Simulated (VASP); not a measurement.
Set up this calculation in VASP 6.6.1, as the native input.

```yaml
Task: single point
Functional: PBE
Potentials_or_basis: VASP PAW PBE potentials, release 64 (Si, Ru_pv)
Cutoff: 520 eV
k_mesh: 14 × 14 × 14
Occupations: gaussian, width 0.1 eV
Spin: no spin polarisation
Dipole_correction: no
Further_INCAR_settings: ALGO = Normal; EDIFF = 1e-06; NBANDS = 16
```

The structure of SiRu lies in POSCAR:

```
SiRu
1.0
    2.8185309398      0.0000000000      0.0000000000
    0.0000000000      2.9620980701      0.0000000000
    0.0000000000      0.0000000000      2.9620980701
Si Ru
1 1
Direct
    0.5000000000      0.5000000000      0.5000000000
    0.0000000000      0.0000000000      0.0000000000
```

This cell differs from its parent crystal: uniaxial strain along a: -4.0 %, then relaxed in part.

The input as run:

INCAR

```
ALGO     = Normal         # electronic algorithm
EDIFF    = 1E-6           # SCF threshold, eV
ENCUT    = 520            # plane-wave cutoff, eV
GGA      = PE             # functional
ISIF     = 2              # what is computed and relaxed
ISMEAR   = 0              # smearing method
LASPH    = T              # aspherical terms in the spheres
LCHARG   = F              # write CHGCAR
LREAL    = F              # projectors in reciprocal space
LWAVE    = F              # write WAVECAR
NBANDS   = 16             # bands
NELM     = 100            # most SCF steps
PREC     = Accurate       # precision mode
SIGMA    = 0.1            # smearing width, eV
```

KPOINTS

```
k-points
0
Gamma
  14 14 14
```

Potentials or basis: VASP PAW PBE potentials, release 64 (Si, Ru_pv).

The run is started by

```sh
$ cat potpaw_PBE.64/Si/POTCAR potpaw_PBE.64/Ru_pv/POTCAR > POTCAR
$ mpirun -np 1 vasp_std > vasp.out
```

Results of the run:

```yaml
Pressure: 6.7 GPa
Band_gap_on_the_k_mesh: zero (band 9 reaches 14.52 eV, above the bottom of band 10 at 13.32 eV)
```

Caveat: the cell differs from its parent crystal (uniaxial strain along a: -4.0 %, then relaxed in part).

Run time: 35 s on 1 thread of Intel(R) Xeon(R) Platinum 8488C (Sapphire Rapids), with other jobs on the host, peak memory 0.22 GiB.
